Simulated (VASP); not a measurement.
# B16As15H (a cell with a defect) in VASP: single point with PBE

Aim: the single point of B16As15H (a cell with a defect) with PBE.

All numbers are computed with VASP 6.6.1; they aren't measurements. Logs are shortened: lines on timing, memory, paths and dates and some standing lists are left out, and cuts for length are marked.

### Step 1. The cell of the first run

The cell holds a defect, 32 atoms: a = 8.330 Å, b = 8.330 Å, c = 8.330 Å, α = 109.47°, β = 109.47°, γ = 109.47°.

### Step 2. Single point, PBE

INCAR

```
SYSTEM = B16As15H
PREC     = Accurate       ! precision mode
ENCUT    = 420            ! plane-wave cutoff, eV
EDIFF    = 1E-6           ! SCF threshold, eV
ISMEAR   = -1             ! smearing method
SIGMA    = 0.01           ! smearing width, eV
LREAL    = Auto         
LASPH    = .True.         ! aspherical terms in the spheres
NELM     = 120            ! most SCF steps
ALGO     = Normal         ! electronic algorithm
ISIF     = 2              ! what is computed and relaxed
LWAVE    = .False.        ! write WAVECAR
LCHARG   = .False.        ! write CHGCAR
GGA      = PE             ! functional
NELECT   = 122.0        
NBANDS   = 84             ! bands
GGA_COMPAT= .False.
```

KPOINTS

```
Automatic mesh
0
Gamma
  1 1 1
  0.25 0.25 0.25
```

POSCAR

```
B16As15H
1.0
   -4.8093417967      4.8093417967     -4.8093417967
    4.8093417967      4.8093417967      4.8093417967
    4.8093417967     -4.8093417967     -4.8093417967
B As H
16 15 1
Direct
    0.0033028349      0.0026162663      0.7502670957
   -0.0015964881      0.2506455631      0.5007847067
    0.0008210335      0.5001421831      0.2468174243
    0.0468649983      0.7974002744      0.0458066685
    0.2548534027      0.0036346572      0.5032484428
    0.2532945233      0.2560064284      0.2521876475
    0.2478903514      0.5001445575     -0.0002240276
    0.2494840371      0.7540640183      0.7502788313
    0.5042868072      0.0036035712      0.2537296595
    0.5018804494      0.2506602810     -0.0026929431
    0.4557781201      0.5019111053      0.7502829197
    0.4994159503      0.7506943169      0.4982942919
    0.7513860785      0.0026710321      0.0022533241
    0.7514221250      0.2505917276      0.7502585486
    0.7513575557      0.5018815048      0.4547486284
    0.7513739351      0.7540974393      0.2483494595
   -0.0007328272      0.0039075463     -0.0018235972
    0.0001968709      0.2520979958      0.7502761461
    0.0045330405      0.5018082616      0.5012903736
    0.0004036761      0.7508496679      0.2524856011
    0.2515356085      0.0028249567      0.7502792214
    0.2491746412      0.2486541490      0.4970983484
    0.2511800563      0.5026622534      0.2501242968
    0.2535264282      0.7508128521     -0.0007227730
    0.5025794492      0.0033508101      0.5014749928
    0.4982046283      0.2486435312      0.2480755142
    0.5023418422      0.5018267139      0.0034558441
    0.5035290786      0.7560163593      0.7502693767
    0.7513376148      0.0028183866      0.2504341297
    0.7513745862      0.2521547944     -0.0009376620
    0.7513689588      0.7560065837      0.5023527660
    0.7515805722      0.4008604759      0.7502061793
```

Potentials or basis: VASP PAW PBE potentials, release 64 (B, As, H).

Run with:

```
$ cat potpaw_PBE.64/B/POTCAR potpaw_PBE.64/As/POTCAR potpaw_PBE.64/H/POTCAR > POTCAR
$ mpirun -np 1 vasp_std > vasp.out
```

OUTCAR:

```text
SYSTEM = B16As15H
   PREC = Accurate
   ENCUT = 420
   EDIFF = 1E-6
   ISMEAR = -1
   LREAL = Auto
   LASPH = .True.
   NELM = 120
   ISIF = 2
   GGA = PE
   NELECT = 122.0

 ion  position               nearest neighbor table
   1  0.003  0.003  0.750-  21 2.07  31 2.07  17 2.07  18 2.09
   2  0.998  0.251  0.501-  18 2.07  29 2.07  19 2.07  22 2.10
   3  0.001  0.500  0.247-  30 2.07  23 2.07  20 2.07  19 2.10
   4  0.047  0.797  0.046-  20 2.01  24 2.01  17 2.02
   5  0.255  0.004  0.503-  25 2.07  21 2.07  22 2.07  20 2.10
   6  0.253  0.256  0.252-  23 2.07  22 2.07  26 2.07  17 2.11
   7  0.248  0.500  1.000-  18 2.07  23 2.07  24 2.07  27 2.10
   8  0.249  0.754  0.750-  21 2.07  19 2.07  24 2.07  28 2.11
   9  0.504  0.004  0.254-  25 2.07  29 2.07  26 2.07  24 2.10
  10  0.502  0.251  0.997-  30 2.07  21 2.07  27 2.07  26 2.10
  11  0.456  0.502  0.750-  27 2.01  22 2.01  28 2.02
  12  0.499  0.751  0.498-  23 2.07  31 2.07  28 2.07  25 2.09
  13  0.751  0.003  0.002-  29 2.07  17 2.07  28 2.07  30 2.09
  14  0.751  0.251  0.750-  32 1.25  18 2.07  25 2.07  30 2.07
  15  0.751  0.502  0.455-  26 2.01  19 2.01  31 2.02
  16  0.751  0.754  0.248-  29 2.07  27 2.07  20 2.07  31 2.11
  17  0.999  0.004  0.998-   4 2.02   1 2.07  13 2.07   6 2.11
  18  0.000  0.252  0.750-  14 2.07   2 2.07   7 2.07   1 2.09
  19  0.005  0.502  0.501-  15 2.01   8 2.07   2 2.07   3 2.10
  20  0.000  0.751  0.252-   4 2.01  16 2.07   3 2.07   5 2.10
  21  0.252  0.003  0.750-   8 2.07   1 2.07  10 2.07   5 2.07
[... 8 lines left out ...]
  30  0.751  0.252  0.999-  14 2.07   3 2.07  10 2.07  13 2.09
  31  0.751  0.756  0.502-  15 2.02   1 2.07  12 2.07  16 2.11
  32  0.752  0.401  0.750-  14 1.25

  LATTYP: Found a body centered cubic cell.
 ALAT       =     9.6186835934

  Lattice vectors:

 A1 = (  -4.8093417967,   4.8093417967,  -4.8093417967)
 A2 = (   4.8093417967,   4.8093417967,   4.8093417967)
 A3 = (   4.8093417967,  -4.8093417967,  -4.8093417967)

Analysis of symmetry for initial positions (statically):
=====================================================================
 Subroutine PRICEL returns:
 Original cell was already a primitive cell.

 Routine SETGRP: Setting up the symmetry group for a
 body centered cubic supercell.

 Subroutine GETGRP returns: Found  1 space group operations
 (whereof  1 operations were pure point group operations)
 out of a pool of 48 trial point group operations.

The static configuration has the point symmetry C_1 .

Analysis of symmetry for dynamics (positions and initial velocities):
=====================================================================
 Subroutine PRICEL returns:
 Original cell was already a primitive cell.

 Routine SETGRP: Setting up the symmetry group for a
 body centered cubic supercell.

 Subroutine GETGRP returns: Found  1 space group operations
 (whereof  1 operations were pure point group operations)
 out of a pool of 48 trial point group operations.

The dynamic configuration has the point symmetry C_1 .

 Subroutine INISYM returns: Found  1 space group operations
 (whereof  1 operations are pure point group operations),
 and found     1 'primitive' translations

----------------------------------------------------------------------------------------

                                     Primitive cell

  volume of cell :     444.9558

  direct lattice vectors                    reciprocal lattice vectors
    -4.809341797  4.809341797 -4.809341797     0.000000000  0.103964330 -0.103964330
     4.809341797  4.809341797  4.809341797     0.103964330  0.103964330  0.000000000
     4.809341797 -4.809341797 -4.809341797     0.103964330  0.000000000 -0.103964330

  length of vectors
     8.330024343  8.330024343  8.330024343     0.147027766  0.147027766  0.147027766

  position of ions in fractional coordinates (direct lattice)
     0.003302835  0.002616266  0.750267096
     0.998403512  0.250645563  0.500784707
     0.000821034  0.500142183  0.246817424
     0.046864998  0.797400274  0.045806668
     0.254853403  0.003634657  0.503248443
     0.253294523  0.256006428  0.252187648
[... 24 lines left out ...]
     0.751368959  0.756006584  0.502352766
     0.751580572  0.400860476  0.750206179

  ion indices of the primitive-cell ions
   primitive index   ion index
                 1           1
                 2           2
                 3           3
                 4           4
                 5           5
                 6           6
[... 24 lines left out ...]
                31          31
                32          32

----------------------------------------------------------------------------------------

 KPOINTS: Automatic mesh

Automatic generation of k-mesh.
 Grid dimensions read from file:
 generate k-points for:    1    1    1

 Generating k-lattice:

  Cartesian coordinates                     Fractional coordinates (reciprocal lattice)
     0.000000000  0.103964330 -0.103964330     1.000000000  0.000000000  0.000000000
     0.103964330  0.103964330  0.000000000     0.000000000  1.000000000  0.000000000
     0.103964330  0.000000000 -0.103964330     0.000000000  0.000000000  1.000000000

  Length of vectors
     0.147027766  0.147027766  0.147027766

  Shift w.r.t. Gamma in fractional coordinates (k-lattice)
     0.250000000  0.250000000  0.250000000

 Subroutine IBZKPT returns following result:
 ===========================================

 Found      1 irreducible k-points:

 Following reciprocal coordinates:
            Coordinates               Weight
  0.250000  0.250000  0.250000      2.000000
   k-points           NKPTS =      1   k-points in BZ     NKDIM =      1   number of bands    NBANDS=     84
   number of dos      NEDOS =    301   number of ions     NIONS =     32
   total plane-waves  NPLWV = 175616
   dimension x,y,z NGX =    56 NGY =   56 NGZ =   56
   dimension x,y,z NGXF=   112 NGYF=  112 NGZF=  112
   ions per type =              16  15   1
   NGX,Y,Z   is equivalent  to a cutoff of  11.18, 11.18, 11.18 a.u.
   NGXF,Y,Z  is equivalent  to a cutoff of  22.35, 22.35, 22.35 a.u.
 SYSTEM =  B16As15H
   PREC   = accura    normal or accurate (medium, high low for compatibility)
   ISTART =      0    job   : 0-new  1-cont  2-samecut
   ICHARG =      2    charge: 1-file 2-atom 10-const
   ISPIN  =      1    spin polarized calculation?
   LNONCOLLINEAR =      F non collinear calculations
   LSORBIT =      F    spin-orbit coupling
   LASPH  =      T    aspherical Exc in radial PAW
   ENCUT  =  420.0 eV  30.87 Ry    5.56 a.u.  13.92 13.92 13.92*2*pi/ulx,y,z
   NELM   =    120;   NELMIN=  2; NELMDL= -5     # of ELM steps
   EDIFF  = 0.1E-05   stopping-criterion for ELM
   LREAL  =      T    real-space projection
   EDIFFG = 0.1E-04   stopping-criterion for IOM
   NSW    =      0    number of steps for IOM
   IBRION =     -1    ionic relax: 0-MD 1-quasi-New 2-CG
   NFREE  =      0    steps in history (QN), initial steepest desc. (CG)
   ISIF   =      2    stress and relaxation
   ISYM   =      2    0-nonsym 1-usesym 2-fastsym
   POTIM  = 0.5000    time-step for ionic-motion
   TEBEG  =    0.0;   TEEND  =   0.0 temperature during run
   PSTRESS=    0.0 pullay stress
   NELECT =     122.0000    total number of electrons
   NUPDOWN=      -1.0000    fix difference up-down
   EMIN   =  10.00;   EMAX   =-10.00  energy-range for DOS
   EFERMI =   0.00;   METHOD = LEGACY
   ISMEAR =    -1;   SIGMA  =   0.01  broadening in eV -4-tet -1-fermi 0-gaus
   EFERMI_NEDOS =   21; number of points for ismear=-14 and -15
   IALGO  =     38    algorithm
   IMIX   =      4    mixing-type and parameters
     AMIX     =   0.40;   BMIX     =  1.00
     AMIX_MAG =   1.60;   BMIX_MAG =  1.00
  volume/ion in A,a.u.               =      13.90        93.83
  Fermi-wavevector in a.u.,A,eV,Ry     =   1.063545  2.009808 15.389925  1.131128
  Thomas-Fermi vector in A             =   2.199033
   LORBIT       =      0    0 simple, 1 ext, 2 COOP (PROOUT), +10 PAW based schemes
   GGA     = PE    functional components
   LHFCALC =     F    Hartree Fock is set to
   AEXX    =    0.0000 exact exchange contribution
   IVDW    =     0    specifies the selected vdW correction
   LEPSILON=     F    determine dielectric tensor
   LRPA    =     F    only Hartree local field effects (RPA)
 non-spin polarized calculation
  energy-cutoff  :      420.00
  volume of cell :      444.96
 maximum number of plane-waves:      8676
 NGX is ok and might be reduce to    56
   NGX = 27   NGY = 27   NGZ = 27

 number of electron     121.9999999 magnetization

 Free energy of the ion-electron system (eV)
  ---------------------------------------------------
  ext. energy  EPLUGINS =         0.00000000
  ---------------------------------------------------
  free energy    TOTEN  =      -186.72229178 eV

  energy without entropy =     -186.72229178  energy(sigma->0) =     -186.72229178

 E-fermi :   4.6868     XC(G=0): -10.2024

 val. band max:        4.3900024715   @ k =   0.2500   0.2500   0.2500
 cond. band min:       5.6411619179   @ k =   0.2500   0.2500   0.2500
 fundamental gap:      1.2511594464
 Fermi energy:         4.6867538597

 k-point     1 :       0.2500    0.2500    0.2500
  band No.  band energies     occupation
      1      -8.7811      2.00000
      2      -8.7810      2.00000
      3      -8.7299      2.00000
      4      -8.3630      2.00000
      5      -6.6326      2.00000
      6      -6.6278      2.00000
[... 65 lines left out ...]
     72       8.1932      0.00000
     73       8.1933      0.00000
 [bands above 73 left out]

------------------------ aborting loop because EDIFF is reached ----------------------------------------

  FORCE on cell =-STRESS in cart. coord.  units (eV):
  Direction    XX          YY          ZZ          XY          YZ          ZX
  --------------------------------------------------------------------------------------
  -------------------------------------------------------------------------------------
  Total      -14.2863985    -14.2893828    -14.2873198     -0.9576370     -0.9637631     -0.9599245
  in kB      -51.4418314    -51.4525772    -51.4451489     -3.4482171     -3.4702756     -3.4564537
  external PRESSURE =     -51.4465192 kB  Pullay stress =       0.0000000 kB

 VOLUME and BASIS-vectors are now :
 -----------------------------------------------------------------------------
  energy-cutoff  :      420.00
  volume of cell :      444.96
      direct lattice vectors                 reciprocal lattice vectors
    -4.809341797  4.809341797 -4.809341797     0.000000000  0.103964330 -0.103964330
     4.809341797  4.809341797  4.809341797     0.103964330  0.103964330  0.000000000
     4.809341797 -4.809341797 -4.809341797     0.103964330  0.000000000 -0.103964330

 POSITION                                       TOTAL-FORCE (eV/Angst)
 -----------------------------------------------------------------------------------
      3.60499     -3.57982     -3.61159        -0.000603     -0.010577     -0.002260
     -1.18778      3.59866     -6.00467         0.001860      0.006727     -0.000238
      3.58844      1.22227      1.21438         0.006893      0.002615      0.000198
      3.82988      3.84006      3.38928        -0.011194     -0.005810      0.000829
      1.21210     -1.17714     -3.62849         0.001342      0.003161      0.006234
      1.22590      1.23655     -1.19981        -0.003060     -0.003704     -0.010373
[... 24 lines left out ...]
      2.43829      4.83350     -2.39368         0.022974     -0.002295      0.004374
      1.92127      1.93448     -5.29473         0.013856      0.010800      0.012125
 -----------------------------------------------------------------------------------
    total drift:                               -0.018210     -0.022869      0.005477

  FREE ENERGIE OF THE ION-ELECTRON SYSTEM (eV)
  ---------------------------------------------------
  free  energy   TOTEN  =      -186.7222917806 eV

  energy  without entropy=     -186.7222917806  energy(sigma->0) =     -186.72229178
```

Wall time 75 s (1 thread of Intel Xeon 8481C, shared host); peak memory 0.41 GiB.

What came out:

- Free energy: -186.7223 eV
- Largest force: 0.033 eV/Å

Forces in eV/Å, atoms in the order of the input:
```
B   -0.001 -0.011 -0.002
B    0.002  0.007  0.000
B    0.007  0.003  0.000
B   -0.011 -0.006  0.001
B    0.001  0.003  0.006
B   -0.003 -0.004 -0.010
B    0.000  0.007  0.001
B   -0.001 -0.008 -0.002
B    0.002  0.002  0.005
B    0.007  0.003  0.001
B   -0.012  0.002 -0.012
B    0.001  0.000 -0.014
B   -0.013  0.001  0.001
B    0.002  0.000  0.001
B    0.002 -0.008 -0.011
B   -0.010 -0.004 -0.005
As   0.006  0.000  0.023
As   0.012  0.010  0.011
As  -0.008  0.012 -0.016
As   0.015 -0.026 -0.006
As  -0.003 -0.003 -0.001
As  -0.020 -0.005  0.008
As  -0.001  0.003 -0.003
As  -0.016  0.009 -0.007
As   0.001  0.006  0.003
As  -0.009 -0.025  0.019
As   0.006 -0.007 -0.017
As   0.006  0.020  0.005
As  -0.004  0.003  0.001
As   0.004  0.007  0.002
As   0.023 -0.002  0.004
H    0.014  0.011  0.012
```

Levels at points of the mesh, in eV from the Fermi level:
```tsv
k point	band 59	band 60	band 61	band 62	band 63	band 64
(0.25, 0.25, 0.25)	-0.35	-0.30	-0.30	0.95	1.69	1.69
```

Caveat: the k points lie up to 0.92 Å⁻¹ apart, too coarse for converged energies, forces and pressures; the cell carries a net charge on a neutralising background, which shifts energy and pressure; the cell is charged against a uniform background, so pressure and absolute levels hang on convention.
